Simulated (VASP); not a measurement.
Input of a VASP 6.6.1 run:

INCAR

```
SYSTEM = As
  PREC = Accurate
  ENCUT = 400
  EDIFF = 1E-6
  ISMEAR = 0
  SIGMA = 0.05
  LREAL = .FALSE.
  LASPH = .TRUE.
  NELM = 120
  ALGO = Normal
  ISIF = 2
  LWAVE = .FALSE.
  LCHARG = .FALSE.
  LDIPOL = .TRUE.
  IDIPOL = 3
  DIPOL = 0.5 0.5 0.371
  GGA = PE
  IVDW = 12
  NBANDS = 38
  GGA_COMPAT = .FALSE.
  NELMDL = -8
```

Contents of KPOINTS:

```
Automatic mesh
0
G
  9 9 1
  0 0 0
```

The input POSCAR:

```
As
1.0
    3.5716243461      0.0000000000      0.0000000000
   -1.7858121731      3.0931174165      0.0000000000
    0.0000000000      0.0000000000     20.2951239530
As
4
Direct
    0.3333333333      0.6666666667      0.2217281358
    0.6666666667      0.3333333333      0.2905900940
    1.1666666667      0.6666666667      0.4517125393
    1.5000000000      0.3333333333      0.5205744975
```

Potentials or basis: VASP PAW PBE potentials, release 64 (As_d).

Command:

```console
$ cat potpaw_PBE.64/As_d/POTCAR > POTCAR
$ mpirun -np 1 vasp_std > vasp.out
```

Task: Predict the band gap on the k mesh.

Result: 0.95 eV (least direct gap 1.57 eV).

Task: Estimate the dispersion energy per atom.

Result: -0.273 eV.

Task: Predict the largest force.

Result: 0.060 eV/Å.

Forces on the atoms (eV/Å):
```
As  -0.023 -0.009 -0.003
As  -0.028 -0.015  0.051
As   0.028  0.015 -0.051
As   0.023  0.009  0.003
```

Caveat: the cell differs from its parent crystal (layers slid over each other).

Time and hardware: the PBE+D3(BJ) single point behind this (4 atoms in its input) took 4 min of wall time on one MPI rank of Intel Xeon Platinum 8375C (Ice Lake). The host was shared, so the time is rough.
